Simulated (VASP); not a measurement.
# IrO (Pm-3m) in VASP: single point with PBEsol

Aim: the single point of IrO with PBEsol.

Program: VASP 6.6.1. These are calculated values, not measurements. Logs are shortened: lines on timing, memory, paths and dates and some standing lists are left out, and cuts for length are marked.

## 1. The cell of the first run

Symmetry: Pm-3m, No. 221, cubic system. Conventional cell: a = 2.521 Å, b = 2.521 Å, c = 2.521 Å, α = 90.00°, β = 90.00°, γ = 90.00°. Within 2.9 Å of Ir (site symmetry m-3m) lie 8 O at 2.18 Å and 6 Ir at 2.52 Å. O (site symmetry m-3m) has 8 Ir at 2.18 Å and 6 O at 2.52 Å within 2.9 Å.

## 2. Single point, PBEsol, collinear spin

File INCAR:

```
SYSTEM = IrO
PREC     = Accurate       ! precision mode
ENCUT    = 600            ! plane-wave cutoff, eV
EDIFF    = 1E-6           ! SCF threshold, eV
ISMEAR   = 0              ! smearing method
SIGMA    = 0.1            ! smearing width, eV
LREAL    = .False.        ! projectors in reciprocal space
LASPH    = .True.         ! aspherical terms in the spheres
NELM     = 200            ! most SCF steps
ALGO     = Normal         ! electronic algorithm
ISIF     = 2              ! what is computed and relaxed
LWAVE    = .False.        ! write WAVECAR
LCHARG   = .False.        ! write CHGCAR
ISPIN    = 2              ! spin polarisation
MAGMOM   = 1 0            ! initial moments
LORBIT   = 11             ! projections on sites
LMAXMIX  = 4              ! l up to which the mixer works
GGA      = PS             ! functional
NBANDS   = 18             ! bands
GGA_COMPAT= .False.
```

File KPOINTS:

```
regular mesh
0
Gamma
  8 8 8
  0 0 0
```

File POSCAR:

```
IrO
1.0
    2.5211083403      0.0000000000      0.0000000000
    0.0000000000      2.5211083403      0.0000000000
    0.0000000000      0.0000000000      2.5211083403
Ir O
1 1
Direct
    0.0000000000      0.0000000000      0.0000000000
    0.5000000000      0.5000000000      0.5000000000
```

Potentials or basis: VASP PAW PBE potentials, release 64 (Ir, O).

Started as:

```sh
$ cat potpaw_PBE.64/Ir/POTCAR potpaw_PBE.64/O/POTCAR > POTCAR
$ mpirun -np 1 vasp_std > vasp.out
```

OUTCAR:

```text
SYSTEM = IrO
   PREC = Accurate
   ENCUT = 600
   EDIFF = 1E-6
   ISMEAR = 0
   LREAL = .False.
   LASPH = .True.
   NELM = 200
   ISIF = 2
   ISPIN = 2
   LORBIT = 11
   GGA = PS

 ion  position               nearest neighbor table
   1  0.000  0.000  0.000-   2 2.18   2 2.18   2 2.18   2 2.18   2 2.18   2 2.18   2 2.18   2 2.18

   2  0.500  0.500  0.500-   1 2.18   1 2.18   1 2.18   1 2.18   1 2.18   1 2.18   1 2.18   1 2.18

  LATTYP: Found a simple cubic cell.
 ALAT       =     2.5211083403

  Lattice vectors:

 A1 = (   2.5211083403,   0.0000000000,   0.0000000000)
 A2 = (   0.0000000000,   2.5211083403,   0.0000000000)
 A3 = (   0.0000000000,   0.0000000000,   2.5211083403)

Analysis of symmetry for initial positions (statically):
=====================================================================
 Subroutine PRICEL returns:
 Original cell was already a primitive cell.

 Routine SETGRP: Setting up the symmetry group for a
 simple cubic supercell.

 Subroutine GETGRP returns: Found 48 space group operations
 (whereof 48 operations were pure point group operations)
 out of a pool of 48 trial point group operations.

The static configuration has the point symmetry O_h .

Analysis of symmetry for dynamics (positions and initial velocities):
=====================================================================
 Subroutine PRICEL returns:
 Original cell was already a primitive cell.

 Routine SETGRP: Setting up the symmetry group for a
 simple cubic supercell.

 Subroutine GETGRP returns: Found 48 space group operations
 (whereof 48 operations were pure point group operations)
 out of a pool of 48 trial point group operations.

The dynamic configuration has the point symmetry O_h .

Analysis of structural, dynamic, and magnetic symmetry:
=====================================================================
 Subroutine PRICEL returns:
 Original cell was already a primitive cell.

 Routine SETGRP: Setting up the symmetry group for a
 simple cubic supercell.

 Subroutine GETGRP returns: Found 48 space group operations
 (whereof 48 operations were pure point group operations)
 out of a pool of 48 trial point group operations.

The overall configuration has the point symmetry O_h .

 Subroutine INISYM returns: Found 48 space group operations
 (whereof 48 operations are pure point group operations),
 and found     1 'primitive' translations

----------------------------------------------------------------------------------------

                                     Primitive cell

  volume of cell :      16.0241

  direct lattice vectors                    reciprocal lattice vectors
     2.521108340  0.000000000  0.000000000     0.396650943  0.000000000  0.000000000
     0.000000000  2.521108340  0.000000000     0.000000000  0.396650943  0.000000000
     0.000000000  0.000000000  2.521108340     0.000000000  0.000000000  0.396650943

  length of vectors
     2.521108340  2.521108340  2.521108340     0.396650943  0.396650943  0.396650943

  position of ions in fractional coordinates (direct lattice)
     0.000000000  0.000000000  0.000000000
     0.500000000  0.500000000  0.500000000

  ion indices of the primitive-cell ions
   primitive index   ion index
                 1           1
                 2           2

----------------------------------------------------------------------------------------

 KPOINTS: regular mesh

Automatic generation of k-mesh.
 Grid dimensions read from file:
 generate k-points for:    8    8    8

 Generating k-lattice:

  Cartesian coordinates                     Fractional coordinates (reciprocal lattice)
     0.049581368  0.000000000  0.000000000     0.125000000  0.000000000  0.000000000
     0.000000000  0.049581368  0.000000000     0.000000000  0.125000000  0.000000000
     0.000000000  0.000000000  0.049581368     0.000000000  0.000000000  0.125000000

  Length of vectors
     0.049581368  0.049581368  0.049581368

  Shift w.r.t. Gamma in fractional coordinates (k-lattice)
     0.000000000  0.000000000  0.000000000

 Subroutine IBZKPT returns following result:
 ===========================================

 Found     35 irreducible k-points:

 Following reciprocal coordinates:
            Coordinates               Weight
  0.000000  0.000000  0.000000      1.000000
  0.125000  0.000000  0.000000      6.000000
  0.250000  0.000000  0.000000      6.000000
  0.375000  0.000000  0.000000      6.000000
  0.500000  0.000000  0.000000      3.000000
  0.125000  0.125000  0.000000     12.000000
[... 16 lines left out ...]
  0.375000  0.375000  0.125000     24.000000
  0.500000  0.375000  0.125000     24.000000
 [... further k-points ...]
   k-points           NKPTS =     35   k-points in BZ     NKDIM =     35   number of bands    NBANDS=     18
   number of dos      NEDOS =    301   number of ions     NIONS =      2
   total plane-waves  NPLWV =   8000
   dimension x,y,z NGX =    20 NGY =   20 NGZ =   20
   dimension x,y,z NGXF=    40 NGYF=   40 NGZF=   40
   ions per type =               1   1
   NGX,Y,Z   is equivalent  to a cutoff of  13.19, 13.19, 13.19 a.u.
   NGXF,Y,Z  is equivalent  to a cutoff of  26.38, 26.38, 26.38 a.u.
 SYSTEM =  IrO
   PREC   = accura    normal or accurate (medium, high low for compatibility)
   ISTART =      0    job   : 0-new  1-cont  2-samecut
   ICHARG =      2    charge: 1-file 2-atom 10-const
   ISPIN  =      2    spin polarized calculation?
   LNONCOLLINEAR =      F non collinear calculations
   LSORBIT =      F    spin-orbit coupling
   LASPH  =      T    aspherical Exc in radial PAW
   ENCUT  =  600.0 eV  44.10 Ry    6.64 a.u.   5.04  5.04  5.04*2*pi/ulx,y,z
   NELM   =    200;   NELMIN=  2; NELMDL= -5     # of ELM steps
   EDIFF  = 0.1E-05   stopping-criterion for ELM
   LREAL  =      F    real-space projection
   EDIFFG = 0.1E-04   stopping-criterion for IOM
   NSW    =      0    number of steps for IOM
   IBRION =     -1    ionic relax: 0-MD 1-quasi-New 2-CG
   NFREE  =      0    steps in history (QN), initial steepest desc. (CG)
   ISIF   =      2    stress and relaxation
   ISYM   =      2    0-nonsym 1-usesym 2-fastsym
   POTIM  = 0.5000    time-step for ionic-motion
   TEBEG  =    0.0;   TEEND  =   0.0 temperature during run
   PSTRESS=    0.0 pullay stress
   NELECT =      15.0000    total number of electrons
   NUPDOWN=      -1.0000    fix difference up-down
   EMIN   =  10.00;   EMAX   =-10.00  energy-range for DOS
   EFERMI =   0.00;   METHOD = LEGACY
   ISMEAR =     0;   SIGMA  =   0.10  broadening in eV -4-tet -1-fermi 0-gaus
   EFERMI_NEDOS =   21; number of points for ismear=-14 and -15
   IALGO  =     38    algorithm
   IMIX   =      4    mixing-type and parameters
     AMIX     =   0.40;   BMIX     =  1.00
     AMIX_MAG =   1.60;   BMIX_MAG =  1.00
  volume/ion in A,a.u.               =       8.01        54.07
  Fermi-wavevector in a.u.,A,eV,Ry     =   1.601451  3.026304 34.894132  2.564646
  Thomas-Fermi vector in A             =   2.698428
   LORBIT       =     11    0 simple, 1 ext, 2 COOP (PROOUT), +10 PAW based schemes
   GGA     = PS    functional components
   LHFCALC =     F    Hartree Fock is set to
   AEXX    =    0.0000 exact exchange contribution
   IVDW    =     0    specifies the selected vdW correction
   LEPSILON=     F    determine dielectric tensor
   LRPA    =     F    only Hartree local field effects (RPA)
 spin polarized calculation
 Gauss-broadening in eV      SIGMA  =   0.10
  energy-cutoff  :      600.00
  volume of cell :       16.02
 maximum number of plane-waves:       554
   NGX = 11   NGY = 11   NGZ = 11

 number of electron      15.0000005 magnetization       0.0483944

 number of electron      15.0000005 magnetization      -0.0031214

 Free energy of the ion-electron system (eV)
  ---------------------------------------------------
  ext. energy  EPLUGINS =         0.00000000
  ---------------------------------------------------
  free energy    TOTEN  =       -10.98383965 eV

  energy without entropy =      -10.96869343  energy(sigma->0) =      -10.97626654

 E-fermi :  14.0165     XC(G=0): -15.3958

 val. band max:       14.0020197261   @ k =   0.1250   0.0000   0.0000
 cond. band min:      14.0231522546   @ k =   0.3750   0.1250   0.0000
 fundamental gap:      0.0211325285
 Fermi energy:        14.0165155220

 spin component 1

 k-point     1 :       0.0000    0.0000    0.0000
  band No.  band energies     occupation
      1     -10.6634      1.00000
      2       5.4833      1.00000
      3       5.4833      1.00000
      4       7.9698      1.00000
      5       7.9698      1.00000
      6       7.9698      1.00000
[... 10 lines left out ...]
     17      39.6424      0.00000
     18      39.6424      0.00000
[... 463 lines left out ...]
 k-point    24 :       0.5000    0.3750    0.1250
  band No.  band energies     occupation
      1      -8.4024      1.00000
      2       3.3041      1.00000
      3       3.8552      1.00000
      4       6.8981      1.00000
      5       8.0996      1.00000
      6      11.0288      1.00000
[... 10 lines left out ...]
     17      44.7934      0.00000
     18      46.1429      0.00000

 [... further k-points ...]

 spin component 2

 k-point     1 :       0.0000    0.0000    0.0000
  band No.  band energies     occupation
      1     -10.6645      1.00000
      2       5.4822      1.00000
      3       5.4822      1.00000
      4       7.9686      1.00000
      5       7.9686      1.00000
      6       7.9686      1.00000
[... 10 lines left out ...]
     17      39.6415      0.00000
     18      39.6415      0.00000
[... 463 lines left out ...]
 k-point    24 :       0.5000    0.3750    0.1250
  band No.  band energies     occupation
      1      -8.4036      1.00000
      2       3.3031      1.00000
      3       3.8540      1.00000
      4       6.8968      1.00000
      5       8.0984      1.00000
      6      11.0271      1.00000
[... 10 lines left out ...]
     17      44.7926      0.00000
     18      46.1827      0.00000

 [... further k-points ...]

------------------------ aborting loop because EDIFF is reached ----------------------------------------

  FORCE on cell =-STRESS in cart. coord.  units (eV):
  Direction    XX          YY          ZZ          XY          YZ          ZX
  --------------------------------------------------------------------------------------
  -------------------------------------------------------------------------------------
  Total       16.3598747     16.3598747     16.3598747      0.0000000     -0.0000000      0.0000000
  in kB     1635.7466100   1635.7466100   1635.7466100      0.0000000     -0.0000000      0.0000000
  external PRESSURE =    1635.7466100 kB  Pullay stress =       0.0000000 kB

 VOLUME and BASIS-vectors are now :
 -----------------------------------------------------------------------------
  energy-cutoff  :      600.00
  volume of cell :       16.02
      direct lattice vectors                 reciprocal lattice vectors
     2.521108340  0.000000000  0.000000000     0.396650943  0.000000000  0.000000000
     0.000000000  2.521108340  0.000000000     0.000000000  0.396650943  0.000000000
     0.000000000  0.000000000  2.521108340     0.000000000  0.000000000  0.396650943

 POSITION                                       TOTAL-FORCE (eV/Angst)
 -----------------------------------------------------------------------------------
      0.00000      0.00000      0.00000         0.000000      0.000000      0.000000
      1.26055      1.26055      1.26055         0.000000      0.000000      0.000000
 -----------------------------------------------------------------------------------
    total drift:                                0.000000      0.000000      0.000000

  FREE ENERGIE OF THE ION-ELECTRON SYSTEM (eV)
  ---------------------------------------------------
  free  energy   TOTEN  =       -10.9838396465 eV

  energy  without entropy=      -10.9686934261  energy(sigma->0) =      -10.97626654

 total charge

# of ion       s       p       d       tot
------------------------------------------
    1        0.635   0.800   7.516   8.951
    2        1.649   3.336   0.000   4.985
--------------------------------------------------
tot          2.284   4.136   7.516  13.936

 magnetization (x)

# of ion       s       p       d       tot
------------------------------------------
    1       -0.000  -0.000  -0.002  -0.002
    2       -0.000  -0.000   0.000  -0.001
--------------------------------------------------
tot         -0.000  -0.001  -0.002  -0.002
```

Wall time 28 s (1 thread of Intel Xeon 8481C, shared host); peak memory 0.15 GiB.

Results:

```
Free energy                                           : -10.9838 eV
Pressure                                              : 163.6 GPa
Net moment                                            : 0.00 μB per cell
Valence electrons inside the program's atomic spheres : Ir 8.95; O 4.99
```

Caveat: the cell stands under pressure; the PAW data sets were made with another functional, which shifts forces and pressure a little; spin-orbit coupling is left out, which moves the levels of the heavy elements.
